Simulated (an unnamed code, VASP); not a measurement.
## SiGe7: VASP beside the unnamed code

```
CELL_PARAMETERS angstrom
5.63000 0.00000 0.00000
0.00000 5.63000 0.00000
0.00000 0.00000 5.63000
ATOMIC_POSITIONS crystal
Si 0.00000 0.00000 0.00000
Ge 0.75000 0.75000 0.25000
Ge 0.75000 0.25000 0.75000
Ge 0.50000 0.50000 0.00000
Ge 0.25000 0.75000 0.75000
Ge 0.50000 0.00000 0.50000
Ge 0.25000 0.25000 0.25000
Ge 0.00000 0.50000 0.50000
```

Alike in both runs: task relaxation of cell and atoms; functional PBE; k mesh 3 × 3 × 3; occupations gaussian, width 0.2 eV; no spin polarisation.

|  | VASP | unnamed code |
| --- | --- | --- |
| version | VASP 6.6.1 | unnamed code |
| potentials or method | VASP PAW PBE potentials, release 64 (Si, Ge_d) | scalar-relativistic, plane waves, PAW |
| plane-wave cutoff (eV) | 600 | 420 |
| valence electrons in the cell | 102 | 102 |

```csv
,VASP,unnamed code,unnamed code less VASP
"gap on the k mesh at the Fermi level, each at its own relaxed structure (eV)",none,none,-
relaxed volume (Å³/atom),23.47,23.19,-0.285
relaxed length of the cell vector where the two differ most in proportion (Å),5.726,5.703,-0.0233
```

A gap of «none» marks a metal or a gap that the smearing closes.

The k mesh is coarse, so the values compare programs but aren't converged.

Time and hardware:

- unnamed code: 13 s of wall time on 1 thread of an Intel Xeon Platinum 8259CL (Skylake/Cascade Lake), started by `dft run input.yaml --threads 1 --pin off --max-ram 2560MiB --backend cpu --events-out ev --progress --plain --runs-dir out`.

Each run was timed once on a shared host, so it is rough. The unnamed code's time covers its whole relaxation, of 3 steps. The unnamed code was a development build. These times show the scale of the cost.
